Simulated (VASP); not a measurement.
Runs of VASP 6.6.1 on NbCd3. The structure is that of space group Pm-3m (No. 221), or close to it. The cells are those of the table. 

```tsv
cell	gap on the mesh (eV)	pressure (GPa)
a = 4.158 Å, 4 atoms	none	(a)
a = 4.201 Å, 4 atoms	none	-0.5
a = 4.243 Å, 4 atoms	none	-3.9
a = 4.298 Å, 4 atoms	none	-7.4
```

Alike in all rows: task single point; level LDA; potentials or basis VASP PAW LDA potentials, release 64 (Nb_sv, Cd); no spin polarisation; k mesh 9 × 9 × 9; cutoff (eV) 520; smearing fermi-dirac 0.08 eV.

Question: Estimate the missing entries.

Answer: (a) 3.5.

Caveats: the cell stands under tension (at least some runs); the cell stands under pressure (at least some runs).

A k mesh can miss the band edges, and the runs leave out spin-orbit coupling on Cd, Nb.

A gap of «none» marks levels without a gap at the run's occupations.

Run times: 4 timed runs behind this (LDA single point; inputs of 4 atoms) needed 65 to 70 s of wall time each, on one MPI rank of AMD EPYC 7R43 (Zen 3). Launch command: `mpirun -np 1 vasp_std > vasp.out`. The hosts were shared, so the times are rough.
